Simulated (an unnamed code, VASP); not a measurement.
**Sn: VASP beside the unnamed code**

The input POSCAR:

```
Sn
1.0
   -2.9596121516      2.9596121516      1.6098937015
    2.9596121516     -2.9596121516      1.6098937015
    2.9596121516      2.9596121516     -1.6098937015
Sn
2
Direct
    0.0000000000      0.0000000000      0.0000000000
    0.7500000000      0.2500000000      0.5000000000
```

INCAR.step1

```
SYSTEM = Sn
  PREC = Accurate
  ENCUT = 520
  EDIFF = 1E-5
  ISMEAR = -1
  SIGMA = 0.05
  LREAL = .False.
  LASPH = .True.
  NELM = 100
  ALGO = Normal
  ISIF = 2
  LWAVE = .True.
  LCHARG = .False.
  NBANDS = 21
  GGA = PE
```

INCAR.step2

```
SYSTEM = Sn
  PREC = Accurate
  ENCUT = 520
  EDIFF = 1E-6
  ISMEAR = -1
  SIGMA = 0.05
  LREAL = .False.
  LASPH = .True.
  NELM = 100
  ALGO = Normal
  ISIF = 2
  LWAVE = .False.
  LCHARG = .False.
  METAGGA = R2SCAN
  LHFCALC = .True.
  AEXX = 0.25
  LMIXTAU = .True.
  PRECFOCK = Normal
  NBANDS = 21
  ISTART = 1
```

File KPOINTS:

```
Automatic mesh
0
Gamma
  5 5 5
  0 0 0
```

The input input.yaml:

```yaml
crystal:
  lattice:
    - [-2.9596121516, 2.9596121516, 1.6098937015]
    - [2.9596121516, -2.9596121516, 1.6098937015]
    - [2.9596121516, 2.9596121516, -1.6098937015]
  atoms:
    - { symbol: Sn, position: [0.0, 0.0, 0.0] }
    - { symbol: Sn, position: [0.75, 0.25, 0.5] }
hamiltonian:
  xc: r2scan0
  pseudopotentials: { kind: paw }
kpoints:
  mp_grid: { grid: [5, 5, 5] }
scf:
  occupations: { method: fermi_dirac, width: 0.05 }
output:
  forces: true
  stress: true
  eigenvalues: true
  write_density: true
  write_potential: true
  elf: true
  volumetric_format: npy
```

Alike in both runs: task single point; functional r2SCAN0; k mesh 5 × 5 × 5; occupations fermi-dirac, width 0.05 eV; no spin polarisation.

|  | VASP | unnamed code |
| --- | --- | --- |
| version | VASP 6.6.1 | unnamed code |
| potentials or method | VASP PAW PBE potentials, release 64 (Sn_d) | unnamed-code PAW |
| plane-wave cutoff (eV) | 520 | 500 |
| valence electrons in the cell | 28 | 28 |

```csv
,VASP,unnamed code,unnamed code less VASP
gap on the k mesh at the Fermi level (eV),none,none,-
pressure (GPa),-2.2,-2.1,+0.11
"traceless stress, the component that is largest in VASP (GPa)",-4.07,-4.11,-0.037
```

VASP's potentials were made for PBE, not for r2SCAN0. A gap of «none» marks a metal or a gap that the smearing closes.

The k mesh is coarse, so the values compare programs but aren't converged.

Run times:

- unnamed code: 37 s of wall time on 2 threads of an Arm Neoverse V2, started by `dft run input.yaml --threads 2 --pin off --max-ram 5632MiB --backend cpu --events-out ev --progress --plain --runs-dir out`.

Each run was timed once on a host shared with other jobs, which can slow it. A time includes anything else that the run computed. The unnamed code was a development build. These times show the scale of the cost.
